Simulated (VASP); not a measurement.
Here is a VASP 6.6.1 calculation.

The input INCAR:

```
ALGO     = Fast           # electronic algorithm
EDIFF    = 1E-6           # SCF threshold, eV
ENCUT    = 520            # plane-wave cutoff, eV
GGA      = PE             # functional
ISIF     = 2              # what is computed and relaxed
ISMEAR   = 0              # smearing method
LASPH    = T              # aspherical terms in the spheres
LCHARG   = F              # write CHGCAR
LREAL    = F              # projectors in reciprocal space
LWAVE    = F              # write WAVECAR
NBANDS   = 50             # bands
NELM     = 100            # most SCF steps
PREC     = Accurate       # precision mode
SIGMA    = 0.1            # smearing width, eV
```

File KPOINTS:

```
k-points
0
Gamma
  9 9 1
```

The input POSCAR:

```
K
1.0
    4.6250454692      0.0000000000      0.0000000000
   -2.3125227346      4.1075856167      0.0000000000
    0.0000000000      0.0000000000     34.6158316660
K
9
Direct
    0.0000000000      0.0000000000      0.0000000000
    0.0000000000      0.0000000000      0.7777896043
    0.3333333333      0.6666666667      0.8888770624
    0.6666666667      0.3333333333      0.3333333333
    0.6666666667      0.3333333333      0.1111229376
    0.0000000000      0.0000000000      0.2222103957
    0.3333333333      0.6666666667      0.6666666667
    0.3333333333      0.6666666667      0.4444562709
    0.6666666667      0.3333333333      0.5555437291
```

Potentials or basis: VASP PAW PBE potentials, release 64 (K_sv).

Launch:

```bash
$ cat potpaw_PBE.64/K_sv/POTCAR > POTCAR
$ mpirun -np 1 vasp_std > vasp.out
```

(1) Predict the largest force.

(2) Predict the band gap on the k mesh.

(3) Estimate the pressure.

Results:

(1) 0.006 eV/Å.

(2) zero (an odd number of electrons rules out a gap without spin polarisation).

(3) 0.0 GPa.

Caveat: the cell differs from its parent crystal (uniaxial strain along a: -2.0 %).

Time and hardware: the PBE single point behind this (9 atoms in its input) took 20 min (wall time) on one MPI rank of Intel Xeon Platinum 8559C (Emerald Rapids). The host was shared, so the time is rough.
